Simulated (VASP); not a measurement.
## Zr5O9 (a cell with a defect): single point with PBEsol

Zr5O9 (a cell with a defect):

```
Zr O
1.0
     0.00000    0.00000    5.06435
    -5.06435   -2.53218    2.53218
     2.53218   -5.06435    2.53218
Zr O
5 9
Direct
  0.80000 0.80000 0.60000
  0.00000 0.00000 0.00000
  0.20000 0.20000 0.40000
  0.40000 0.40000 0.80000
  0.60000 0.60000 0.20000
  0.65000 0.90000 0.30000
  0.85000 0.10000 0.70000
  0.05000 0.30000 0.10000
  0.25000 0.50000 0.50000
  0.35000 0.10000 0.70000
  0.55000 0.30000 0.10000
  0.75000 0.50000 0.50000
  0.95000 0.70000 0.90000
  0.15000 0.90000 0.30000
```

This cell differs from its parent crystal: atoms taken out, atom 10 moved 0.000 of the way to it and -0.000 Å across, host rigid.

```yaml
Program: VASP 6.6.1
Task: single point
Functional: PBEsol
Potentials_or_basis: VASP PAW PBE potentials, release 64 (Zr_sv, O)
Cutoff: 520 eV
k_mesh: 4 × 4 × 4
Occupations: gaussian, width 0.05 eV
Spin: no spin polarisation
Dipole_correction: no
Charge: 2
Further_INCAR_settings: ALGO = Normal; EDIFF = 1e-06; NBANDS = 70; NELECT = 112.0
```

```
Largest force : 4.310 eV/Å
```

Forces on the atoms (eV/Å):
```
Zr  -2.578  2.628  2.242
Zr  -2.628 -2.578 -2.242
Zr   0.000  0.000  0.000
Zr   2.628  2.578 -2.242
Zr   2.578 -2.628  2.242
O   -0.057  0.117  0.031
O    0.117  0.057 -0.031
O   -0.117 -0.057 -0.031
O    0.057 -0.117  0.031
O    1.745 -0.468  0.432
O   -1.745  0.468  0.432
O   -0.468 -1.745 -0.432
O    0.000  0.000  0.000
O    0.468  1.745 -0.432
```

Levels at points of the mesh, in eV from the Fermi level:
```
           k point  band 54  band 55  band 56  band 57  band 58  band 59
(0.00, 0.00, 0.00)    -0.85    -0.85    -0.77     0.50     3.08     3.09
(0.50, 0.00, 0.00)    -1.17    -1.15    -0.94     1.24     2.90     3.26
(0.00, 0.50, 0.00)    -0.77    -0.71    -0.49     0.66     2.83     3.03
(0.00, 0.50, 0.50)    -0.95    -0.89    -0.35     1.31     3.00     3.00
```

Wall time 3.2 min on 1 thread of Oxide Virtual Turin-like Processor, with other jobs on the host, peak memory 0.31 GiB.

Caveat: the cell carries a net charge on a neutralising background, which shifts energy and pressure; the cell differs from its parent crystal (atoms taken out, atom 10 moved 0.000 of the way to it and -0.000 Å across, host rigid); the cell is charged against a uniform background, so pressure and absolute levels hang on convention; the PAW data sets were made with another functional, which shifts forces and pressure a little.
